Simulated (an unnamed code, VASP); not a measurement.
**InAs3: VASP beside the unnamed code**

The input INCAR:

```
SYSTEM = InAs3
PREC = Accurate
ENCUT = 600
EDIFF = 1E-6
ISMEAR = 0
SIGMA = 0.1
LREAL = .FALSE.
LASPH = .TRUE.
NELM = 100
ALGO = Normal
ISIF = 3
LWAVE = .FALSE.
LCHARG = .FALSE.
GGA = PE
IBRION = 2
NSW = 90
EDIFFG = -0.04
```

The input KPOINTS:

```
Automatic mesh
0
G
  4 4 4
  0 0 0
```

The input POSCAR:

```
InAs3
1.0
    5.0650565000      0.0000000000      0.0000000000
    0.0000000000      5.0650565000      0.0000000000
    0.0000000000      0.0000000000      4.4216635100
In As
1 3
Direct
    0.0000000000      0.0000000000      0.0000000000
    0.5000000000      0.5000000000      0.0000000000
    0.0000000000      0.5000000000      0.5000000000
    0.5000000000      0.0000000000      0.5000000000
```

Input for the unnamed code:

```yaml
crystal:
  lattice:
    - [5.0650565, 0.0, 0.0]
    - [0.0, 5.0650565, 0.0]
    - [0.0, 0.0, 4.42166351]
  atoms:
    - { symbol: In, position: [0.0, 0.0, 0.0] }
    - { symbol: As, position: [0.5, 0.5, 0.0] }
    - { symbol: As, position: [0.0, 0.5, 0.5] }
    - { symbol: As, position: [0.5, 0.0, 0.5] }
basis:
  ecutwfc: 420
kpoints:
  mp_grid: { grid: [4, 4, 4] }
hamiltonian:
  xc: pbe
scf:
  occupations: { method: gaussian, width: 0.1 }
  lower_state_search: "off"
output:
  forces: true
  stress: true
  eigenvalues: true
relax:
  adjacent_minimum: "off"
  f_tol: 0.04
  max_steps: 70
  cell: { stress_tol: 0.4 }
```

Change from the starting cell: species swapped into the Zr3Ag type (P4/mmm, No. 123).

Alike in both runs: task relaxation of cell and atoms; functional PBE; k mesh 4 × 4 × 4; occupations gaussian, width 0.1 eV; no spin polarisation.

|  | VASP | unnamed code |
| --- | --- | --- |
| version | VASP 6.6.1 | unnamed code |
| potentials or method | VASP PAW PBE potentials, release 64 (In_d, As), cutoff 600 eV | scalar-relativistic, plane waves, PAW |
| valence electrons in the cell | 28 | 58 |

|  | VASP | unnamed code | unnamed code less VASP |
| --- | --- | --- | --- |
| gap on the k mesh at the Fermi level, each at its own relaxed structure (eV) | none | none | - |
| relaxed volume (Å³/atom) | 21.37 | 21.32 | -0.049 |
| relaxed length of the cell vector where the two differ most in proportion (Å) | 4.246 | 4.311 | +0.0647 |

A gap of «none» marks a metal or a gap that the smearing closes. VASP's potentials hold 28 valence electrons a cell and the unnamed code's 58, so a difference there can come from the potentials and not from the codes.

Noted on VASP's run: the volume moved by over 15 %.

Cost of the runs:

|  | VASP | unnamed code |
| --- | --- | --- |
| wall time | not given | 48 s |
| run on | 1 core | 1 thread |
| processor | Intel Xeon 8259CL | Intel Xeon at 2.7 GHz |
| launch command | `mpirun -np 1 vasp_std > vasp.out` | `dft run input.yaml --threads 1 --pin off --max-ram 2560MiB --backend cpu --events-out ev --progress --plain --runs-dir out` |

Each run was timed once on a host shared with other jobs, which can slow it. The unnamed code's time covers its whole relaxation, of 7 steps. The unnamed code was a development build.
